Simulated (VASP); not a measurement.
Set up this calculation in VASP 6.6.1, as the native input.

```yaml
Task: single point
Functional: r2SCAN
Potentials_or_basis: VASP PAW PBE potentials, release 64 (Li_sv, Se, Tl_d)
Cutoff: 830 eV
k_mesh: 4 × 4 × 2
Occupations: gaussian, width 0.01 eV
Spin: no spin polarisation
Dipole_correction: no
Further_INCAR_settings: ALGO = Normal; EDIFF = 1e-06; NBANDS = 22
```

LiTlSe2:

```
CELL_PARAMETERS angstrom
4.26392 0.00000 0.00000
0.00000 4.26392 0.00000
0.00000 0.00000 5.98025
ATOMIC_POSITIONS crystal
Li 0.00000 0.00000 0.00000
Se 0.00000 0.50000 0.22921
Se 0.50000 0.00000 0.77079
Tl 0.50000 0.50000 0.50000
```

One way to write it, as run:

POSCAR

```
LiTlSe2
1.0
    4.2639248165      0.0000000000      0.0000000000
    0.0000000000      4.2639248165      0.0000000000
    0.0000000000      0.0000000000      5.9802485813
Li Se Tl
1 2 1
Direct
    0.0000000000      0.0000000000      0.0000000000
    0.0000000000      0.5000000000      0.2292133903
    0.5000000000      0.0000000000      0.7707866097
    0.5000000000      0.5000000000      0.5000000000
```

INCAR.step1

```
SYSTEM = LiTlSe2
ALGO = Normal
EDIFF = 1E-5
ENCUT = 830
GGA = PE
GGA_COMPAT = .False.
ISMEAR = 0
LASPH = .True.
LCHARG = .False.
LREAL = .False.
LWAVE = .True.
NBANDS = 22
NELM = 120
PREC = Accurate
SIGMA = 0.01
```

INCAR.step2

```
SYSTEM = LiTlSe2
ALGO = Normal
EDIFF = 1E-6
ENCUT = 830
GGA_COMPAT = .False.
ISIF = 2
ISMEAR = 0
ISTART = 1
LASPH = .True.
LCHARG = .False.
LMIXTAU = .True.
LREAL = .False.
LWAVE = .False.
METAGGA = R2SCAN
NBANDS = 22
NELM = 120
PREC = Accurate
SIGMA = 0.01
```

KPOINTS

```
k-points
0
Gamma
  4 4 2
  0 0 0
```

Potentials or basis: VASP PAW PBE potentials, release 64 (Li_sv, Se, Tl_d).

Run with:

```sh
$ cat potpaw_PBE.64/Li_sv/POTCAR potpaw_PBE.64/Se/POTCAR potpaw_PBE.64/Tl_d/POTCAR > POTCAR
$ cp INCAR.step1 INCAR
$ mpirun -np 1 vasp_std > vasp.out
$ cp INCAR.step2 INCAR
$ mpirun -np 1 vasp_std > vasp.out
```

Results of the run:

* Pressure: 0.0 GPa
* Largest force: 0.018 eV/Å
* Band gap on the k mesh: 0.71 eV

Caveat: the k points lie up to 0.53 Å⁻¹ apart; the PAW data sets were made with another functional, which shifts forces and pressure a little; spin-orbit coupling is left out, which moves the levels of the heavy elements.

Run time: 3.4 min on 1 thread of Intel Xeon 8481C, with other jobs on the host, peak memory 0.35 GiB.
